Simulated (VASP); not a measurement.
Wanted: the native input for a VASP 6.6.1 run.

```yaml
Task: single point
Functional: PBEsol
Dispersion: D3(BJ)
Potentials_or_basis: VASP PAW PBE potentials, release 64 (O, Zr_sv, C)
Cutoff: 520 eV
k_mesh: 12 × 12 × 1
Occupations: gaussian, width 0.04 eV
Spin: no spin polarisation
Dipole_correction: yes
Further_INCAR_settings: ALGO = Normal; EDIFF = 1e-06; NBANDS = 28; NELMDL = -8
```

The structure of Zr2CO2 lies in POSCAR:

```
Zr2CO2
1.0
    3.2526159713      0.0000000000      0.0000000000
   -1.6263079857      2.8168480599      0.0000000000
    0.0000000000      0.0000000000     26.1600000000
O Zr C
2 2 1
Direct
    0.3333333333      0.6666666667      0.5283969602
    0.6666666667      0.3333333333      0.7044604445
    0.6666666667      0.3333333333      0.5631577801
    0.3333333333      0.6666666667      0.6691244702
    0.0000000000      0.0000000000      0.6161441927
```

The input as run:

INCAR

```
SYSTEM = Zr2CO2
PREC     = Accurate       ! precision mode
ENCUT    = 520            ! plane-wave cutoff, eV
EDIFF    = 1E-6           ! SCF threshold, eV
ISMEAR   = 0              ! smearing method
SIGMA    = 0.04           ! smearing width, eV
LREAL    = .False.        ! projectors in reciprocal space
LASPH    = .True.         ! aspherical terms in the spheres
NELM     = 120            ! most SCF steps
ALGO     = Normal         ! electronic algorithm
ISIF     = 2              ! what is computed and relaxed
LWAVE    = .False.        ! write WAVECAR
LCHARG   = .True.         ! write CHGCAR
LDIPOL   = .True.       
IDIPOL   = 3            
DIPOL    = 0.5 0.5 0.616
GGA      = PS             ! functional
IVDW     = 12             ! dispersion correction
LELF     = .True.         ! ELF
LVHAR    = .True.       
LVACPOTAV= .True.       
NBANDS   = 28             ! bands
GGA_COMPAT= .False.      
NELMDL   = -8
```

KPOINTS

```
Automatic mesh
0
Gamma
  12 12 1
  0 0 0
```

Potentials or basis: VASP PAW PBE potentials, release 64 (O, Zr_sv, C).

The run is started by

```console
$ cat potpaw_PBE.64/O/POTCAR potpaw_PBE.64/Zr_sv/POTCAR potpaw_PBE.64/C/POTCAR > POTCAR
$ mpirun -np 1 vasp_std > vasp.out
```

Results of the run:

* Largest force: 0.250 eV/Å
* Band gap on the k mesh: 0.89 eV (least direct gap 1.87 eV)
* Dispersion energy per atom: -0.186 eV

Caveat: the PAW data sets were made with another functional, which shifts forces and pressure a little.

Run time: 3.7 min on 1 thread of Intel(R) Xeon(R) Processor (Emerald Rapids), with other jobs on the host, peak memory 0.39 GiB.
